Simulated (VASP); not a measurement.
A run of VASP 6.6.1:

The input INCAR:

```
SYSTEM = GaSiSb
PREC = Accurate
ENCUT = 400
EDIFF = 1E-6
ISMEAR = 0
SIGMA = 0.05
LREAL = .FALSE.
LASPH = .TRUE.
NELM = 200
ALGO = Normal
ISIF = 2
LWAVE = .FALSE.
LCHARG = .TRUE.
ISPIN = 2
MAGMOM = 0 0 2
LORBIT = 11
LDIPOL = .TRUE.
IDIPOL = 3
DIPOL = 0.5 0.5 0.315
GGA = PE
IVDW = 12
LELF = .TRUE.
LVHAR = .TRUE.
LVACPOTAV = .TRUE.
NBANDS = 22
GGA_COMPAT = .FALSE.
NELMDL = -8
```

Contents of KPOINTS:

```
regular mesh
0
G
  6 6 1
  0 0 0
```

Contents of POSCAR:

```
GaSiSb
1.0
    4.3491655207      0.0000000000      0.0000000000
   -2.1745827604      3.7664878262      0.0000000000
    0.0000000000      0.0000000000     16.2051453226
Ga Sb Si
1 1 1
Direct
    0.3333333333      0.6666666667      0.2903488509
    0.6666666667      0.3333333333      0.2468351823
    1.2222222222      0.8888888889      0.4085757298
```

Potentials or basis: VASP PAW PBE potentials, release 64 (Ga_d, Sb, Si).

The run is started by

```sh
$ cat potpaw_PBE.64/Ga_d/POTCAR potpaw_PBE.64/Sb/POTCAR potpaw_PBE.64/Si/POTCAR > POTCAR
$ mpirun -np 1 vasp_std > vasp.out
```

Hardware: 1 thread of Intel(R) Xeon(R) 6975P-C (Granite Rapids), with other jobs on the host.

Question: How long does it take, and how much memory?

Answer: Wall time 3 min on 1 thread of Intel(R) Xeon(R) 6975P-C (Granite Rapids) (shared host), peak memory 0.41 GiB. Counts: scf iterations 35, k points 20.
